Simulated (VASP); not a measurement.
# MnS (Pm-3m) in VASP: notebook, part 2 of 2

VASP 6.6.1. The steps go on from the part before.

## Step 4: Single point, PBEsol, collinear spin, ferromagnetic start

This run uses another cell than the first one, of 14.14 Å³/atom.

File INCAR:

```
SYSTEM = MnS
PREC = Accurate ; ENCUT = 500
EDIFF = 1E-6 ; ISMEAR = 1
SIGMA = 0.15 ; LREAL = .False.
LASPH = .True. ; NELM = 200
ALGO = Normal ; ISIF = 2
LWAVE = .False. ; LCHARG = .True.
ISPIN = 2 ; MAGMOM = 2.8 0
LORBIT = 11 ; LMAXMIX = 4
GGA = PS ; LELF = .True.
LVHAR = .True. ; NBANDS = 20
GGA_COMPAT = .False.
```

File KPOINTS:

```
Automatic mesh
0
Gamma
  7 7 7
  0 0 0
```

File POSCAR:

```
MnS
1.0
    3.0465037491      0.0000000000      0.0000000000
    0.0000000000      3.0465037491      0.0000000000
    0.0000000000      0.0000000000      3.0465037491
Mn S
1 1
Direct
    0.5000000000      0.5000000000      0.5000000000
    0.0000000000      0.0000000000      0.0000000000
```

Potentials or basis: VASP PAW PBE potentials, release 64 (Mn_pv, S).

The run is started by

```console
$ cat potpaw_PBE.64/Mn_pv/POTCAR potpaw_PBE.64/S/POTCAR > POTCAR
$ mpirun -np 1 vasp_std > vasp.out
```

OUTCAR:

```text
SYSTEM = MnS
   PREC = Accurate
   ENCUT = 500
   EDIFF = 1E-6
   ISMEAR = 1
   LREAL = .False.
   LASPH = .True.
   NELM = 200
   ISIF = 2
   ISPIN = 2
   LORBIT = 11
   GGA = PS

 ion  position               nearest neighbor table
   1  0.500  0.500  0.500-   2 2.64   2 2.64   2 2.64   2 2.64   2 2.64   2 2.64   2 2.64   2 2.64

   2  0.000  0.000  0.000-   1 2.64   1 2.64   1 2.64   1 2.64   1 2.64   1 2.64   1 2.64   1 2.64

  LATTYP: Found a simple cubic cell.
 ALAT       =     3.0465037491

  Lattice vectors:

 A1 = (   3.0465037491,   0.0000000000,   0.0000000000)
 A2 = (   0.0000000000,   3.0465037491,   0.0000000000)
 A3 = (   0.0000000000,   0.0000000000,   3.0465037491)

Analysis of symmetry for initial positions (statically):
=====================================================================
 Subroutine PRICEL returns:
 Original cell was already a primitive cell.

 Routine SETGRP: Setting up the symmetry group for a
 simple cubic supercell.

 Subroutine GETGRP returns: Found 48 space group operations
 (whereof 48 operations were pure point group operations)
 out of a pool of 48 trial point group operations.

The static configuration has the point symmetry O_h .

Analysis of symmetry for dynamics (positions and initial velocities):
=====================================================================
 Subroutine PRICEL returns:
 Original cell was already a primitive cell.

 Routine SETGRP: Setting up the symmetry group for a
 simple cubic supercell.

 Subroutine GETGRP returns: Found 48 space group operations
 (whereof 48 operations were pure point group operations)
 out of a pool of 48 trial point group operations.

The dynamic configuration has the point symmetry O_h .

Analysis of structural, dynamic, and magnetic symmetry:
=====================================================================
 Subroutine PRICEL returns:
 Original cell was already a primitive cell.

 Routine SETGRP: Setting up the symmetry group for a
 simple cubic supercell.

 Subroutine GETGRP returns: Found 48 space group operations
 (whereof 48 operations were pure point group operations)
 out of a pool of 48 trial point group operations.

The overall configuration has the point symmetry O_h .

 Subroutine INISYM returns: Found 48 space group operations
 (whereof 48 operations are pure point group operations),
 and found     1 'primitive' translations

----------------------------------------------------------------------------------------

                                     Primitive cell

  volume of cell :      28.2752

  direct lattice vectors                    reciprocal lattice vectors
     3.046503749  0.000000000  0.000000000     0.328245124  0.000000000  0.000000000
     0.000000000  3.046503749  0.000000000     0.000000000  0.328245124  0.000000000
     0.000000000  0.000000000  3.046503749     0.000000000  0.000000000  0.328245124

  length of vectors
     3.046503749  3.046503749  3.046503749     0.328245124  0.328245124  0.328245124

  position of ions in fractional coordinates (direct lattice)
     0.500000000  0.500000000  0.500000000
     0.000000000  0.000000000  0.000000000

  ion indices of the primitive-cell ions
   primitive index   ion index
                 1           1
                 2           2

----------------------------------------------------------------------------------------
[... 62 lines left out ...]
   LASPH  =      T    aspherical Exc in radial PAW
   ENCUT  =  500.0 eV  36.75 Ry    6.06 a.u.   5.55  5.55  5.55*2*pi/ulx,y,z
   NELM   =    200;   NELMIN=  2; NELMDL= -5     # of ELM steps
   EDIFF  = 0.1E-05   stopping-criterion for ELM
   LREAL  =      F    real-space projection
   EDIFFG = 0.1E-04   stopping-criterion for IOM
   NSW    =      0    number of steps for IOM
   IBRION =     -1    ionic relax: 0-MD 1-quasi-New 2-CG
   NFREE  =      0    steps in history (QN), initial steepest desc. (CG)
   ISIF   =      2    stress and relaxation
   ISYM   =      2    0-nonsym 1-usesym 2-fastsym
   POTIM  = 0.5000    time-step for ionic-motion
   TEBEG  =    0.0;   TEEND  =   0.0 temperature during run
   PSTRESS=    0.0 pullay stress
   NELECT =      19.0000    total number of electrons
   NUPDOWN=      -1.0000    fix difference up-down
   EMIN   =  10.00;   EMAX   =-10.00  energy-range for DOS
   EFERMI =   0.00;   METHOD = LEGACY
   ISMEAR =     1;   SIGMA  =   0.15  broadening in eV -4-tet -1-fermi 0-gaus
   EFERMI_NEDOS =   21; number of points for ismear=-14 and -15
   IALGO  =     38    algorithm
   IMIX   =      4    mixing-type and parameters
     AMIX     =   0.40;   BMIX     =  1.00
     AMIX_MAG =   1.60;   BMIX_MAG =  1.00
  volume/ion in A,a.u.               =      14.14        95.41
  Fermi-wavevector in a.u.,A,eV,Ry     =   1.433918  2.709712 27.975222  2.056121
  Thomas-Fermi vector in A             =   2.553384
   LORBIT       =     11    0 simple, 1 ext, 2 COOP (PROOUT), +10 PAW based schemes
   GGA     = PS    functional components
   LHFCALC =     F    Hartree Fock is set to
   AEXX    =    0.0000 exact exchange contribution
   IVDW    =     0    specifies the selected vdW correction
   LEPSILON=     F    determine dielectric tensor
   LRPA    =     F    only Hartree local field effects (RPA)
 spin polarized calculation
 Methfessel and Paxton  Order N= 1 SIGMA  =   0.15
  energy-cutoff  :      500.00
  volume of cell :       28.28
 maximum number of plane-waves:       739
 NGX is ok and might be reduce to    24

 number of electron      19.0000020 magnetization       3.1443303

 Free energy of the ion-electron system (eV)
  ---------------------------------------------------
  ext. energy  EPLUGINS =         0.00000000
  ---------------------------------------------------
  free energy    TOTEN  =       -14.27870781 eV

  energy without entropy =      -14.27859257  energy(sigma->0) =      -14.27866940

 E-fermi :   8.9862     XC(G=0): -12.1002

 val. band max:        8.9694818981   @ k =   0.2857   0.1429   0.1429
 cond. band min:       9.0495793637   @ k =   0.4286   0.4286   0.0000
 fundamental gap:      0.0800974657
 Fermi energy:         8.9861543390

 spin component 1

 k-point     1 :       0.0000    0.0000    0.0000
  band No.  band energies     occupation
      1     -40.5885      1.00000
      2     -40.5885      1.00000
      3     -40.5885      1.00000
      4      -6.9450      1.00000
      5       5.4678      1.00000
      6       5.4678      1.00000
[... 436 lines left out ...]
      6       2.4816      1.00000
[... 12 lines left out ...]
     19      29.0914      0.00000
     20      31.7459      0.00000
 Fermi energy:         8.9861543390

 spin component 2

 k-point     1 :       0.0000    0.0000    0.0000
  band No.  band energies     occupation
      1     -37.2399      1.00000
      2     -37.2399      1.00000
      3     -37.2399      1.00000
      4      -6.9527      1.00000
      5       7.0948      1.00000
      6       7.0948      1.00000
[... 449 lines left out ...]
     19      29.4570      0.00000
     20      31.9478      0.00000

------------------------ aborting loop because EDIFF is reached ----------------------------------------

  FORCE on cell =-STRESS in cart. coord.  units (eV):
  Direction    XX          YY          ZZ          XY          YZ          ZX
  --------------------------------------------------------------------------------------
  -------------------------------------------------------------------------------------
  Total       -1.9086826     -1.9086826     -1.9086826      0.0000000      0.0000000     -0.0000000
  in kB     -108.1531451   -108.1531451   -108.1531451      0.0000000      0.0000000     -0.0000000
  external PRESSURE =    -108.1531451 kB  Pullay stress =       0.0000000 kB

 VOLUME and BASIS-vectors are now :
 -----------------------------------------------------------------------------
  energy-cutoff  :      500.00
  volume of cell :       28.28
      direct lattice vectors                 reciprocal lattice vectors
     3.046503749  0.000000000  0.000000000     0.328245124  0.000000000  0.000000000
     0.000000000  3.046503749  0.000000000     0.000000000  0.328245124  0.000000000
     0.000000000  0.000000000  3.046503749     0.000000000  0.000000000  0.328245124

 POSITION                                       TOTAL-FORCE (eV/Angst)
 -----------------------------------------------------------------------------------
      1.52325      1.52325      1.52325         0.000000      0.000000      0.000000
      0.00000      0.00000      0.00000         0.000000      0.000000      0.000000
 -----------------------------------------------------------------------------------
    total drift:                                0.000000      0.000000     -0.000000

  FREE ENERGIE OF THE ION-ELECTRON SYSTEM (eV)
  ---------------------------------------------------
  free  energy   TOTEN  =       -14.2787078083 eV

  energy  without entropy=      -14.2785925750  energy(sigma->0) =      -14.27866940

 total charge

# of ion       s       p       d       tot
------------------------------------------
    1        0.225   6.185   5.075  11.484
    2        1.369   2.242   0.000   3.611
--------------------------------------------------
tot          1.593   8.427   5.075  15.095

 magnetization (x)

# of ion       s       p       d       tot
------------------------------------------
    1        0.013   0.026   3.130   3.169
    2        0.027  -0.140   0.000  -0.114
--------------------------------------------------
tot          0.040  -0.115   3.130   3.055
```

OSZICAR:

```text
N       E                     dE             d eps       ncg     rms          rms(c)
DAV:   1     0.146757429642E+03    0.14676E+03   -0.96111E+03  1600   0.100E+03
DAV:   2    -0.895229482480E+01   -0.15571E+03   -0.14750E+03  1616   0.296E+02
DAV:   3    -0.156396999243E+02   -0.66874E+01   -0.65718E+01  1836   0.641E+01
DAV:   4    -0.157075157072E+02   -0.67816E-01   -0.67756E-01  1760   0.656E+00
DAV:   5    -0.157083294135E+02   -0.81371E-03   -0.81369E-03  1832   0.735E-01    0.153E+01
DAV:   6    -0.164404969414E+02   -0.73217E+00   -0.11838E+01  1720   0.413E+01    0.177E+01
DAV:   7    -0.142428592564E+02    0.21976E+01   -0.56052E+00  1760   0.295E+01    0.630E+00
DAV:   8    -0.142718321696E+02   -0.28973E-01   -0.19989E-01  1796   0.380E+00    0.344E+00
DAV:   9    -0.142726016265E+02   -0.76946E-03   -0.29481E-02  1992   0.151E+00    0.155E+00
DAV:  10    -0.142765851985E+02   -0.39836E-02   -0.11657E-02  1856   0.849E-01    0.776E-01
DAV:  11    -0.142785745576E+02   -0.19894E-02   -0.19763E-03  1720   0.463E-01    0.245E-01
DAV:  12    -0.142786785321E+02   -0.10397E-03   -0.24150E-04  1856   0.119E-01    0.119E-01
DAV:  13    -0.142787067316E+02   -0.28199E-04   -0.48011E-05  2096   0.529E-02    0.465E-02
DAV:  14    -0.142787079415E+02   -0.12099E-05   -0.45264E-06  1380   0.145E-02    0.303E-02
DAV:  15    -0.142787078083E+02    0.13324E-06   -0.26061E-06  1336   0.164E-02
   1 F= -.14278708E+02 E0= -.14278669E+02  d E =-.115233E-03  mag=     3.1449
```

stdout:

```text
POSCAR found type information on POSCAR MnS
 POSCAR found :  2 types and       2 ions
 scaLAPACK will be used
 -----------------------------------------------------------------------------
|                                                                             |
|                                                                             |
|     You enforced a specific xc type in the INCAR file but a different       |
|     I HOPE YOU KNOW WHAT YOU ARE DOING!                                     |
|                                                                             |
 -----------------------------------------------------------------------------

 LDA part: xc-table for (Slater+PW92), standard interpolation
 POSCAR, INCAR and KPOINTS ok, starting setup
 FFT: planning ... GRIDC
 FFT: planning ... GRID_SOFT
 FFT: planning ... GRID
 WAVECAR not read
 entering main loop
```

Wall time 20 s (1 thread of Intel Xeon 8481C, shared host); peak memory 0.15 GiB.

Results:

```
Free energy                                           : -14.2787 eV
Pressure                                              : -10.8 GPa
Net moment                                            : 3.14 μB per cell
Site moments                                          : Mn +3.17; S -0.11 μB
Valence electrons inside the program's atomic spheres : Mn 11.48; S 3.61
```

Caveat: the cell stands under tension; the PAW data sets were made with another functional, which shifts forces and pressure a little; a cell with one magnetic atom can't hold antiferromagnetic order, which such compounds often take; semilocal functionals often make such compounds metallic where correlation or magnetic order opens a gap, which also shifts bond lengths.

## Step 5: Overview

| cell | gap on the mesh (eV) | pressure (GPa) | moment (μB) |
| --- | --- | --- | --- |
| a = 3.099 Å, 2 atoms | none | -13.0 | 3.32 |
| a = 3.073 Å, 2 atoms | none | -12.3 | 3.21 |
| a = 3.047 Å, 2 atoms | none | -10.8 | 3.14 |

Alike in all rows: task single point; level PBEsol; potentials or basis VASP PAW PBE potentials, release 64 (Mn_pv, S); spin collinear, ferromagnetic start; k mesh 7 × 7 × 7; cutoff (eV) 500; smearing methfessel-paxton 0.15 eV.

Caveats: the cell stands under tension; the PAW data sets were made with another functional, which shifts forces and pressure a little; a cell with one magnetic atom can't hold antiferromagnetic order, which such compounds often take; semilocal functionals often make such compounds metallic where correlation or magnetic order opens a gap, which also shifts bond lengths.

Absolute energies hang on the potentials; compare differences alone.

The gap in the log of VASP goes by the Fermi energy; the results here count the filled bands.